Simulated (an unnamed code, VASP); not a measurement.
## One calculation of AsP, two programs

```
CELL_PARAMETERS angstrom
3.52200 0.00000 0.00000
-1.76100 3.05014 0.00000
0.00000 0.00000 28.00000
ATOMIC_POSITIONS crystal
P 0.33333 0.66667 0.52532
As 0.66667 0.33333 0.47468
```

Alike in both runs: task single point; functional PBE; dispersion D3(BJ); k mesh 9 × 9 × 1; occupations gaussian, width 0.02 eV; no spin polarisation.

|  | VASP | unnamed code |
| --- | --- | --- |
| version | VASP 6.6.1 | unnamed code |
| potentials or method | VASP PAW PBE potentials, release 64 (P, As) | scalar-relativistic, plane waves, PAW |
| plane-wave cutoff (eV) | 400 | 420 |
| valence electrons in the cell | 10 | 20 |

|  | VASP | unnamed code | unnamed code less VASP |
| --- | --- | --- | --- |
| gap on the k mesh at the Fermi level (eV) | 1.52 | 1.52 | -0.002 |
| least direct gap on the mesh (eV) | 2.32 | 2.32 | -0.006 |
| rms of the force components (eV/Å) | 0.853 | 0.859 | +0.0066 |

Atom by atom the forces differ by 0.007 eV/Å (rms over components). VASP's potentials hold 10 valence electrons a cell and the unnamed code's 20, so a difference there can come from the potentials and not from the codes.

Time and hardware:

- unnamed code: 3.5 s of wall time on 1 thread of an Intel Xeon Platinum 8559C (Emerald Rapids), started by `dft run input.yaml --threads 1 --pin off --max-ram 3072MiB --backend cpu --events-out ev --progress --plain --runs-dir out`.

Each time is that of a single run on a shared host, so it is rough. A time includes anything else that the run computed. The unnamed code was a development build. These times show the scale of the cost.
